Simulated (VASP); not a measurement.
A run of VASP 6.6.1 is set up as follows.

INCAR

```
SYSTEM = MnHg
PREC     = Accurate       ! precision mode
ENCUT    = 520            ! plane-wave cutoff, eV
EDIFF    = 1E-7           ! SCF threshold, eV
ISMEAR   = -1             ! smearing method
SIGMA    = 0.05           ! smearing width, eV
LREAL    = .FALSE.        ! projectors in reciprocal space
LASPH    = .TRUE.         ! aspherical terms in the spheres
NELM     = 100            ! most SCF steps
ALGO     = Normal         ! electronic algorithm
ISIF     = 2              ! what is computed and relaxed
LWAVE    = .FALSE.        ! write WAVECAR
LCHARG   = .FALSE.        ! write CHGCAR
GGA      = PE             ! functional
NBANDS   = 33             ! bands
```

The input KPOINTS:

```
regular mesh
0
G
  5 10 10
  0 0 0
```

POSCAR

```
MnHg
1.0
    6.6300000000      0.0000000000      0.0000000000
    0.0000000000      3.3150000000      0.0000000000
    0.0000000000      0.0000000000      3.3150000000
Mn Hg
2 2
Direct
    0.2500000000      0.5000000000      0.5000000000
    0.7500000000      0.5000000000      0.5000000000
    0.0000000000      0.0000000000      0.0000000000
    0.5000000000      0.0000000000      0.0000000000
```

Potentials or basis: VASP PAW PBE potentials, release 64 (Mn_pv, Hg).

Run with:

```sh
$ cat potpaw_PBE.64/Mn_pv/POTCAR potpaw_PBE.64/Hg/POTCAR > POTCAR
$ mpirun -np 1 vasp_std > vasp.out
```

(1) Predict the pressure.

(2) Estimate the band gap on the k mesh.

Results:

(1) -14.4 GPa.

(2) zero (bands 25 and 26 overlap by 0.67 eV).

Caveat: the cell stands under tension; spin-orbit coupling is left out, which moves the levels of the heavy elements; the run has no spin polarisation.

Cost: the PBE single point behind this (4 atoms in its input) took 66 s on one MPI rank of Intel Xeon 6975P-C (Granite Rapids). The host was shared, so the time is rough.
